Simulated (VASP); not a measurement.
# Be2ZnSe (Cmcm) in VASP: single point with PBE

Aim: the single point of Be2ZnSe with PBE.

Program: VASP 6.6.1. These are calculated values, not measurements. Logs are shortened: lines on timing, memory, paths and dates and some standing lists are left out, and cuts for length are marked.

## Step 1: The cell of the first run

It takes space group Cmcm (No. 63, orthorhombic). Conventional cell: a = 3.752 Å, b = 10.824 Å, c = 5.667 Å, α = 90.00°, β = 90.00°, γ = 90.00°. Be (site symmetry m) has 3 Se at 2.17 to 2.87 Å and 2 Be at 2.24 to 2.29 Å and 4 Zn at 2.49 to 2.74 Å within 2.9 Å. Zn (site symmetry m2m) has 8 Be at 2.49 to 2.74 Å and 2 Zn at 2.84 Å and 3 Se at 3.00 to 3.07 Å within 3.3 Å. Se (site symmetry m2m) has 6 Be at 2.17 to 2.87 Å and 3 Zn at 3.00 to 3.07 Å within 3.1 Å.

The cell was generated, and may not be a known phase.

## Step 2: Single point, PBE

Contents of INCAR:

```
SYSTEM = Be2ZnSe
PREC = Accurate
ENCUT = 600
EDIFF = 1E-6
ISMEAR = 0
SIGMA = 0.2
LREAL = .FALSE.
LASPH = .TRUE.
NELM = 120
ALGO = Normal
ISIF = 2
LWAVE = .FALSE.
LCHARG = .FALSE.
GGA = PE
NBANDS = 32
GGA_COMPAT = .FALSE.
```

Contents of KPOINTS:

```
Automatic mesh
0
G
  5 5 3
  0 0 0
```

Contents of POSCAR:

```
Be2ZnSe
1.0
    1.8759340344     -5.4119694209      0.0000000000
    1.8759340344      5.4119694209      0.0000000000
    0.0000000000      0.0000000000      5.6666851581
Be Zn Se
4 2 2
Direct
    0.8976586020      0.1023413980      0.9475095984
    0.1023413980      0.8976586020      0.0524904016
    0.8976586020      0.1023413980      0.5524904016
    0.1023413980      0.8976586020      0.4475095984
    0.5086946194      0.4913053806      0.7500000000
    0.4913053806      0.5086946194      0.2500000000
    0.2252129998      0.7747870002      0.7500000000
    0.7747870002      0.2252129998      0.2500000000
```

Potentials or basis: VASP PAW PBE potentials, release 64 (Be, Zn, Se).

On the command line:

```console
$ cat potpaw_PBE.64/Be/POTCAR potpaw_PBE.64/Zn/POTCAR potpaw_PBE.64/Se/POTCAR > POTCAR
$ mpirun -np 1 vasp_std > vasp.out
```

OUTCAR:

```text
SYSTEM = Be2ZnSe
   PREC = Accurate
   ENCUT = 600
   EDIFF = 1E-6
   ISMEAR = 0
   LREAL = .FALSE.
   LASPH = .TRUE.
   NELM = 120
   ISIF = 2
   GGA = PE

 ion  position               nearest neighbor table
   1  0.898  0.102  0.948-   8 2.17   3 2.24   2 2.29   5 2.49   5 2.49
   2  0.102  0.898  0.052-   7 2.17   4 2.24   1 2.29   6 2.49   6 2.49
   3  0.898  0.102  0.552-   8 2.17   1 2.24   4 2.29   5 2.49   5 2.49
   4  0.102  0.898  0.448-   7 2.17   2 2.24   3 2.29   6 2.49   6 2.49
   5  0.509  0.491  0.750-   1 2.49   3 2.49   1 2.49   3 2.49   6 2.84   6 2.84
   6  0.491  0.509  0.250-   2 2.49   4 2.49   2 2.49   4 2.49   5 2.84   5 2.84
   7  0.225  0.775  0.750-   2 2.17   4 2.17
   8  0.775  0.225  0.250-   1 2.17   3 2.17

  LATTYP: Found a base centered orthorhombic cell.
 ALAT       =     3.7518680688
 B/A-ratio  =     2.8849465502
 C/A-ratio  =     1.5103636520

  Lattice vectors:

 A1 = (   1.8759340344,  -5.4119694209,   0.0000000000)
 A2 = (   1.8759340344,   5.4119694209,   0.0000000000)
 A3 = (   0.0000000000,   0.0000000000,   5.6666851581)

Analysis of symmetry for initial positions (statically):
=====================================================================
 Subroutine PRICEL returns:
 Original cell was already a primitive cell.

 Routine SETGRP: Setting up the symmetry group for a
 base centered orthorhombic supercell.

 Subroutine GETGRP returns: Found  8 space group operations
 (whereof  4 operations were pure point group operations)
 out of a pool of  8 trial point group operations.

The static configuration has the point symmetry C_2h.
 The point group associated with its full space group is D_2h.

Analysis of symmetry for dynamics (positions and initial velocities):
=====================================================================
 Subroutine PRICEL returns:
 Original cell was already a primitive cell.

 Routine SETGRP: Setting up the symmetry group for a
 base centered orthorhombic supercell.

 Subroutine GETGRP returns: Found  8 space group operations
 (whereof  4 operations were pure point group operations)
 out of a pool of  8 trial point group operations.

The dynamic configuration has the point symmetry C_2h.
 The point group associated with its full space group is D_2h.

 Subroutine INISYM returns: Found  8 space group operations
 (whereof  4 operations are pure point group operations),
 and found     1 'primitive' translations

----------------------------------------------------------------------------------------

                                     Primitive cell

  volume of cell :     115.0620

  direct lattice vectors                    reciprocal lattice vectors
     1.875934034 -5.411969421  0.000000000     0.266533892 -0.092387810  0.000000000
     1.875934034  5.411969421  0.000000000     0.266533892  0.092387810  0.000000000
     0.000000000  0.000000000  5.666685158     0.000000000  0.000000000  0.176470012

  length of vectors
     5.727874083  5.727874083  5.666685158     0.282091870  0.282091870  0.176470012

  position of ions in fractional coordinates (direct lattice)
     0.897658602  0.102341398  0.947509598
     0.102341398  0.897658602  0.052490402
     0.897658602  0.102341398  0.552490402
     0.102341398  0.897658602  0.447509598
     0.508694619  0.491305381  0.750000000
     0.491305381  0.508694619  0.250000000
     0.225213000  0.774787000  0.750000000
     0.774787000  0.225213000  0.250000000

  ion indices of the primitive-cell ions
   primitive index   ion index
                 1           1
                 2           2
                 3           3
                 4           4
                 5           5
                 6           6
                 7           7
                 8           8

----------------------------------------------------------------------------------------

 KPOINTS: Automatic mesh

Automatic generation of k-mesh.
 Grid dimensions read from file:
 generate k-points for:    5    5    3

 Generating k-lattice:

  Cartesian coordinates                     Fractional coordinates (reciprocal lattice)
     0.053306778 -0.018477562  0.000000000     0.200000000 -0.000000000  0.000000000
     0.053306778  0.018477562  0.000000000    -0.000000000  0.200000000  0.000000000
     0.000000000  0.000000000  0.058823337     0.000000000  0.000000000  0.333333333

  Length of vectors
     0.056418374  0.056418374  0.058823337

  Shift w.r.t. Gamma in fractional coordinates (k-lattice)
     0.000000000  0.000000000  0.000000000

 Subroutine IBZKPT returns following result:
 ===========================================

 Found     18 irreducible k-points:

 Following reciprocal coordinates:
            Coordinates               Weight
  0.000000  0.000000  0.000000      1.000000
  0.200000  0.000000  0.000000      4.000000
  0.400000  0.000000  0.000000      4.000000
  0.200000  0.200000  0.000000      2.000000
  0.400000  0.200000  0.000000      4.000000
 -0.400000  0.200000  0.000000      4.000000
[... 10 lines left out ...]
  0.400000  0.400000  0.333333      4.000000
 -0.400000  0.400000  0.333333      4.000000
   k-points           NKPTS =     18   k-points in BZ     NKDIM =     18   number of bands    NBANDS=     32
   number of dos      NEDOS =    301   number of ions     NIONS =      8
   total plane-waves  NPLWV = 110592
   dimension x,y,z NGX =    48 NGY =   48 NGZ =   48
   dimension x,y,z NGXF=    96 NGYF=   96 NGZF=   96
   ions per type =               4   2   2
   NGX,Y,Z   is equivalent  to a cutoff of  13.93, 13.93, 14.08 a.u.
   NGXF,Y,Z  is equivalent  to a cutoff of  27.86, 27.86, 28.16 a.u.
 SYSTEM =  Be2ZnSe
   PREC   = accura    normal or accurate (medium, high low for compatibility)
   ISTART =      0    job   : 0-new  1-cont  2-samecut
   ICHARG =      2    charge: 1-file 2-atom 10-const
   ISPIN  =      1    spin polarized calculation?
   LNONCOLLINEAR =      F non collinear calculations
   LSORBIT =      F    spin-orbit coupling
   LASPH  =      T    aspherical Exc in radial PAW
   ENCUT  =  600.0 eV  44.10 Ry    6.64 a.u.  11.44 11.44 11.32*2*pi/ulx,y,z
   NELM   =    120;   NELMIN=  2; NELMDL= -5     # of ELM steps
   EDIFF  = 0.1E-05   stopping-criterion for ELM
   LREAL  =      F    real-space projection
   EDIFFG = 0.1E-04   stopping-criterion for IOM
   NSW    =      0    number of steps for IOM
   IBRION =     -1    ionic relax: 0-MD 1-quasi-New 2-CG
   NFREE  =      0    steps in history (QN), initial steepest desc. (CG)
   ISIF   =      2    stress and relaxation
   ISYM   =      2    0-nonsym 1-usesym 2-fastsym
   POTIM  = 0.5000    time-step for ionic-motion
   TEBEG  =    0.0;   TEEND  =   0.0 temperature during run
   PSTRESS=    0.0 pullay stress
   NELECT =      44.0000    total number of electrons
   NUPDOWN=      -1.0000    fix difference up-down
   EMIN   =  10.00;   EMAX   =-10.00  energy-range for DOS
   EFERMI =   0.00;   METHOD = LEGACY
   ISMEAR =     0;   SIGMA  =   0.20  broadening in eV -4-tet -1-fermi 0-gaus
   EFERMI_NEDOS =   21; number of points for ismear=-14 and -15
   IALGO  =     38    algorithm
   IMIX   =      4    mixing-type and parameters
     AMIX     =   0.40;   BMIX     =  1.00
     AMIX_MAG =   1.60;   BMIX_MAG =  1.00
  volume/ion in A,a.u.               =      14.38        97.06
  Fermi-wavevector in a.u.,A,eV,Ry     =   1.188270  2.245504 19.211224  1.411985
  Thomas-Fermi vector in A             =   2.324403
   LORBIT       =      0    0 simple, 1 ext, 2 COOP (PROOUT), +10 PAW based schemes
   GGA     = PE    functional components
   LHFCALC =     F    Hartree Fock is set to
   AEXX    =    0.0000 exact exchange contribution
   IVDW    =     0    specifies the selected vdW correction
   LEPSILON=     F    determine dielectric tensor
   LRPA    =     F    only Hartree local field effects (RPA)
 non-spin polarized calculation
 Gauss-broadening in eV      SIGMA  =   0.20
  energy-cutoff  :      600.00
  volume of cell :      115.06
 maximum number of plane-waves:      3893
 NGX is ok and might be reduce to    48
   NGX = 23   NGY = 23   NGZ = 23

 number of electron      44.0000010 magnetization

 Free energy of the ion-electron system (eV)
  ---------------------------------------------------
  ext. energy  EPLUGINS =         0.00000000
  ---------------------------------------------------
  free energy    TOTEN  =       -23.34731424 eV

  energy without entropy =      -23.30835523  energy(sigma->0) =      -23.32783473

 E-fermi :   4.7282     XC(G=0): -10.3258

 val. band max:        4.6267654983   @ k =  -0.4000   0.4000   0.3333
 cond. band min:       4.7785075894   @ k =   0.0000   0.0000   0.3333
 fundamental gap:      0.1517420911
 Fermi energy:         4.7281568596

 k-point     1 :       0.0000    0.0000    0.0000
  band No.  band energies     occupation
      1     -10.0756      2.00000
      2      -8.5853      2.00000
      3      -3.6744      2.00000
      4      -3.1170      2.00000
      5      -3.0426      2.00000
      6      -3.0372      2.00000
[... 24 lines left out ...]
     31      10.3263      0.00000
     32      10.7658      0.00000

 k-point     2 :       0.2000    0.0000    0.0000
  band No.  band energies     occupation
      1      -9.8358      2.00000
      2      -8.5702      2.00000
      3      -3.5060      2.00000
      4      -3.1551      2.00000
      5      -3.0889      2.00000
      6      -3.0415      2.00000
[... 24 lines left out ...]
     31      11.1980      0.00000
     32      11.3368      0.00000
[... 523 lines left out ...]
     31      10.5162      0.00000
     32      11.0902      0.00000

 k-point    18 :      -0.4000    0.4000    0.3333
  band No.  band energies     occupation
      1      -9.6841      2.00000
      2      -8.9870      2.00000
      3      -4.1288      2.00000
      4      -3.3154      2.00000
      5      -3.0661      2.00000
      6      -2.9576      2.00000
[... 24 lines left out ...]
     31       9.3932      0.00000
     32       9.8714      0.00000

------------------------ aborting loop because EDIFF is reached ----------------------------------------

  FORCE on cell =-STRESS in cart. coord.  units (eV):
  Direction    XX          YY          ZZ          XY          YZ          ZX
  --------------------------------------------------------------------------------------
  -------------------------------------------------------------------------------------
  Total       -0.2312392      0.0650690      0.0361930      0.0000000     -0.0000000      0.0000000
  in kB       -3.2198832      0.9060507      0.5039683      0.0000000     -0.0000000      0.0000000
  external PRESSURE =      -0.6032880 kB  Pullay stress =       0.0000000 kB

 VOLUME and BASIS-vectors are now :
 -----------------------------------------------------------------------------
  energy-cutoff  :      600.00
  volume of cell :      115.06
      direct lattice vectors                 reciprocal lattice vectors
     1.875934034 -5.411969421  0.000000000     0.266533892 -0.092387810  0.000000000
     1.875934034  5.411969421  0.000000000     0.266533892  0.092387810  0.000000000
     0.000000000  0.000000000  5.666685158     0.000000000  0.000000000  0.176470012

 POSITION                                       TOTAL-FORCE (eV/Angst)
 -----------------------------------------------------------------------------------
      1.87593     -4.30423      5.36924         0.000000     -0.013968      0.006167
      1.87593      4.30423      0.29745         0.000000      0.013968     -0.006167
      1.87593     -4.30423      3.13079         0.000000     -0.013968     -0.006167
      1.87593      4.30423      2.53590         0.000000      0.013968      0.006167
      1.87593     -0.09411      4.25001         0.000000     -0.014116     -0.000000
      1.87593      0.09411      1.41667         0.000000      0.014116      0.000000
      1.87593      2.97428      4.25001         0.000000      0.035845      0.000000
      1.87593     -2.97428      1.41667         0.000000     -0.035845      0.000000
 -----------------------------------------------------------------------------------
    total drift:                                0.000000      0.000000     -0.000000

  FREE ENERGIE OF THE ION-ELECTRON SYSTEM (eV)
  ---------------------------------------------------
  free  energy   TOTEN  =       -23.3473142441 eV

  energy  without entropy=      -23.3083552250  energy(sigma->0) =      -23.32783473
```

Run time: 86 s. Hardware: 1 thread of Intel Xeon 8481C, shared host; peak memory 0.36 GiB.

Results:

```yaml
Free_energy: -23.3473 eV
Pressure: -0.1 GPa
Largest_force: 0.036 eV/Å
Band_gap_on_the_k_mesh: zero (bands 22 and 23 overlap by 0.93 eV)
```

Forces on the atoms (eV/Å):
```
Be   0.000 -0.014  0.006
Be   0.000  0.014 -0.006
Be   0.000 -0.014 -0.006
Be   0.000  0.014  0.006
Zn   0.000 -0.014  0.000
Zn   0.000  0.014  0.000
Se   0.000  0.036  0.000
Se   0.000 -0.036  0.000
```

Stress tensor (GPa, compression positive):
```
-0.32  0.00  0.00
 0.00  0.09  0.00
 0.00  0.00  0.05
```

Caveat: the k points lie up to 0.37 Å⁻¹ apart, too coarse for converged energies and pressures of a metal.

The gap in the log of VASP goes by the Fermi energy; the results here count the filled bands.